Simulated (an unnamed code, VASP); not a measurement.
# TaOF: VASP beside the unnamed code

```
Ta O F
1.0
     3.43340    0.00000    0.00000
    -1.71670    2.97341    0.00000
     0.00000    0.00000    3.42938
Ta O F
1 1 1
Direct
  0.00000 0.00000 0.50000
  0.66667 0.33333 0.50000
  0.33333 0.66667 0.00000
```

Change from the starting cell: species swapped into the TaBeB type (P-6m2, No. 187).

Alike in both runs: task relaxation of cell and atoms; functional PBE; k mesh 6 × 6 × 6; occupations gaussian, width 0.1 eV; no spin polarisation.

|  | VASP | unnamed code |
| --- | --- | --- |
| version | VASP 6.6.1 | unnamed code |
| potentials or method | VASP PAW PBE potentials, release 64 (Ta_pv, O, F) | scalar-relativistic, plane waves, PAW |
| plane-wave cutoff (eV) | 600 | 420 |
| valence electrons in the cell | 24 | 26 |

```tsv
	VASP	unnamed code	unnamed code less VASP
gap on the k mesh at the Fermi level, each at its own relaxed structure (eV)	none	none	-
relaxed volume (Å³/atom)	10.69	10.66	-0.026
relaxed length of the cell vector where the two differ most in proportion (Å)	3.603	3.600	-0.0032
```

A gap of «none» marks a metal or a gap that the smearing closes. VASP's potentials hold 24 valence electrons a cell and the unnamed code's 26, so a difference there can come from the potentials and not from the codes.

Spin-orbit coupling is off throughout.

Run times:

|  | VASP | unnamed code |
| --- | --- | --- |
| wall time | not given | 12 s |
| run on | 1 core | 1 thread |
| processor | virtual AMD Turin | Intel Xeon 6975P-C (Granite Rapids) |
| launch command | `mpirun -np 1 vasp_std > vasp.out` | `dft run input.yaml --threads 1 --pin off --max-ram 2560MiB --backend cpu --events-out ev --progress --plain --runs-dir out` |

Each time is that of a single run on a shared host, so it is rough. The unnamed code's time covers its whole relaxation, of 11 steps. The unnamed code was a development build.
